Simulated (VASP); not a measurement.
Wanted: the native input for a VASP 6.6.1 run.

```yaml
Task: relaxation of cell and atoms
Functional: PBEsol
Potentials_or_basis: VASP PAW PBE potentials, release 64 (Ge_d)
Cutoff: 600 eV
k_mesh: 10 × 10 × 6
Occupations: fermi-dirac, width 0.05 eV
Spin: no spin polarisation
Target_pressure: 20 GPa
Dipole_correction: no
Further_INCAR_settings: ALGO = Normal; EDIFF = 1e-07; IBRION = 2; EDIFFG = -0.005; NSW = 80; ISIF = 3
```

The structure of Ge lies in POSCAR:

```
Ge
1.0
    1.4880529250     -2.5946896100      0.0000000000
    1.4880529250      2.5946896100      0.0000000000
    0.0000000000      0.0000000000      4.7275957900
Ge
2
Direct
    0.3334466300      0.6665533700      0.2500000000
    0.6665533700      0.3334466300      0.7500000000
```

This isn't the form of Ge at room conditions, which is diamond.

The input as run:

INCAR

```
SYSTEM = Ge
PREC = Accurate
ENCUT = 600
EDIFF = 1E-7
ISMEAR = -1
SIGMA = 0.05
LREAL = .FALSE.
LASPH = .TRUE.
NELM = 100
ALGO = Normal
ISIF = 3
LWAVE = .FALSE.
LCHARG = .FALSE.
GGA = PS
IBRION = 2
NSW = 80
EDIFFG = -0.005
PSTRESS = 200.0
```

KPOINTS

```
Automatic mesh
0
G
  10 10 6
  0 0 0
```

Potentials or basis: VASP PAW PBE potentials, release 64 (Ge_d).

Launch:

```bash
$ cat potpaw_PBE.64/Ge_d/POTCAR > POTCAR
$ mpirun -np 1 vasp_std > vasp.out
```

It gave:

The relaxed volume is 15.46 Å³/atom and the relaxed cell is a = 2.693 Å, b = 2.693 Å, c = 4.923 Å, α = 90.00°, β = 90.00°, γ = 120.02°. The space group after relaxing (to 0.1 Å) is P6/mmm (No. 191). The energy change on relaxing (the run minimises the enthalpy) is +81.8 meV/atom. The ionic steps are 70. The pressure after relaxing is 20.0 GPa and the band gap on the k mesh is zero (bands 14 and 15 overlap by 11.18 eV).

Caveat: the cell is relaxed towards a set pressure, so the run minimises the enthalpy, not the energy; the volume moved by over 15 % at a fixed basis, so the end points are rough; the PAW data sets were made with another functional, which shifts forces and pressure a little.

Wall time 20 min on 1 thread of Intel(R) Xeon(R) 6975P-C (Granite Rapids), on a shared host, peak memory 0.25 GiB.
